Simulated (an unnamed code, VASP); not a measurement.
LiPb in VASP and in the unnamed code

```
Li Pb
1.0
     2.44957    1.41426    2.00027
    -2.44957    1.41426    2.00027
     0.00000   -2.82852    2.00027
Li Pb
1 1
Direct
  0.50000 0.50000 0.50000
  0.00000 0.00000 0.00000
```

Alike in both runs: task relaxation of cell and atoms; functional LDA; k mesh 12 × 12 × 12; occupations fermi-dirac, width 0.15 eV; no spin polarisation.

```csv
,VASP,unnamed code
version,VASP 6.6.1,unnamed code
potentials or method,"VASP PAW LDA potentials, release 64 (Li_sv, Pb_d)","scalar-relativistic, plane waves, PAW"
plane-wave cutoff (eV),600,420
valence electrons in the cell,17,17
```

```csv
,VASP,unnamed code,unnamed code less VASP
"gap on the k mesh at the Fermi level, each at its own relaxed structure (eV)",none,none,-
relaxed volume (Å³/atom),20.82,20.81,-0.011
relaxed length of the cell vector where the two differ most in proportion (Å),3.466,3.466,-0.0006
```

LDA's correlation is that of Perdew and Zunger in VASP and of Perdew and Wang (1992) in the unnamed code. A gap of «none» marks a metal or a gap that the smearing closes.

Neither program's run includes spin-orbit coupling. Noted on VASP's run: the cutoff is under 1.25 times that of the potentials, so the pressure is a little rough.

Cost of the runs:

- unnamed code: 20 s of wall time on 1 thread of an Arm Neoverse V2, started by `dft run input.yaml --threads 1 --pin off --max-ram 3072MiB --backend cpu --events-out ev --progress --plain --runs-dir out`.

Each run was timed once on a host shared with other jobs, which can slow it. The unnamed code's time covers its whole relaxation, of 4 steps. The unnamed code was a development build. These times show the scale of the cost.
